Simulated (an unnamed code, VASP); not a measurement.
**Rh: VASP beside the unnamed code**

Contents of POSCAR:

```
Rh
1.0
    0.0000000000      1.9086808125      1.9086808125
    1.9015500000      0.0071308125      1.9015500000
    1.9015500000      1.9015500000      0.0071308125
Rh
1
Direct
    0.0000000000      0.0000000000      0.0000000000
```

INCAR.step1

```
SYSTEM = Rh
PREC     = Accurate       ! precision mode
ENCUT    = 520            ! plane-wave cutoff, eV
ISMEAR   = 0              ! smearing method
SIGMA    = 0.15           ! smearing width, eV
LREAL    = .False.        ! projectors in reciprocal space
LASPH    = .True.         ! aspherical terms in the spheres
NELM     = 100            ! most SCF steps
NBANDS   = 14             ! bands
GGA      = PE             ! functional
ALGO     = Normal         ! electronic algorithm
EDIFF    = 1E-4           ! SCF threshold, eV
LWAVE    = .True.         ! write WAVECAR
LCHARG   = .False.        ! write CHGCAR
```

File INCAR.step2:

```
SYSTEM = Rh
PREC     = Accurate       ! precision mode
ENCUT    = 520            ! plane-wave cutoff, eV
EDIFF    = 1E-6           ! SCF threshold, eV
ISMEAR   = 0              ! smearing method
SIGMA    = 0.15           ! smearing width, eV
LREAL    = .False.        ! projectors in reciprocal space
LASPH    = .True.         ! aspherical terms in the spheres
NELM     = 100            ! most SCF steps
ALGO     = Normal         ! electronic algorithm
ISIF     = 2              ! what is computed and relaxed
LWAVE    = .False.        ! write WAVECAR
LCHARG   = .False.        ! write CHGCAR
METAGGA  = R2SCAN         ! meta-GGA
LMIXTAU  = .True.       
NBANDS   = 14             ! bands
ISTART   = 1
```

Contents of KPOINTS:

```
Automatic mesh
0
Gamma
  22 22 22
  0 0 0
```

Input for the unnamed code:

```yaml
crystal:
  lattice:
    - [0.0, 1.9086808125, 1.9086808125]
    - [1.90155, 0.0071308125, 1.90155]
    - [1.90155, 1.90155, 0.0071308125]
  atoms:
    - { symbol: Rh, position: [0.0, 0.0, 0.0] }
basis:
  ecutwfc: 500
kpoints:
  mp_grid: { grid: [22, 22, 22] }
hamiltonian:
  xc: r2scan
scf:
  occupations: { method: gaussian, width: 0.15 }
output:
  forces: true
  stress: true
  eigenvalues: true
```

Change from the starting cell: strain +0.0075 x Voigt [0, 0, 0, 1, 0, 0], atoms carried along.

Alike in both runs: task single point; functional r2SCAN; k mesh 22 × 22 × 22; occupations gaussian, width 0.15 eV; no spin polarisation.

|  | VASP | unnamed code |
| --- | --- | --- |
| version | VASP 6.6.1 | unnamed code |
| potentials or method | VASP PAW PBE potentials, release 64 (Rh_pv) | scalar-relativistic, plane waves, PAW |
| plane-wave cutoff (eV) | 520 | 500 |
| valence electrons in the cell | 15 | 17 |

|  | VASP | unnamed code | unnamed code less VASP |
| --- | --- | --- | --- |
| gap on the k mesh at the Fermi level (eV) | none | none | - |
| pressure (GPa) | 0.7 | -0.6 | -1.36 |
| traceless stress, the component that is largest in VASP (GPa) | -1.51 | -1.49 | +0.021 |

VASP's potentials were made for PBE, not for r2SCAN. A gap of «none» marks a metal or a gap that the smearing closes. The functional is the same, so the differences come from potentials, cutoffs and numerics. VASP's potentials hold 15 valence electrons a cell and the unnamed code's 17, so a difference there can come from the potentials and not from the codes.

Time and hardware:

- unnamed code: 39 s of wall time on 1 thread of an Arm Neoverse V1, started by `dft run input.yaml --threads 1 --pin off --max-ram 2560MiB --backend cpu --events-out ev --progress --plain --runs-dir out`.

Each run was timed once on a shared host, so it is rough. A time includes anything else that the run computed. The unnamed code was a development build. These times show the scale of the cost.
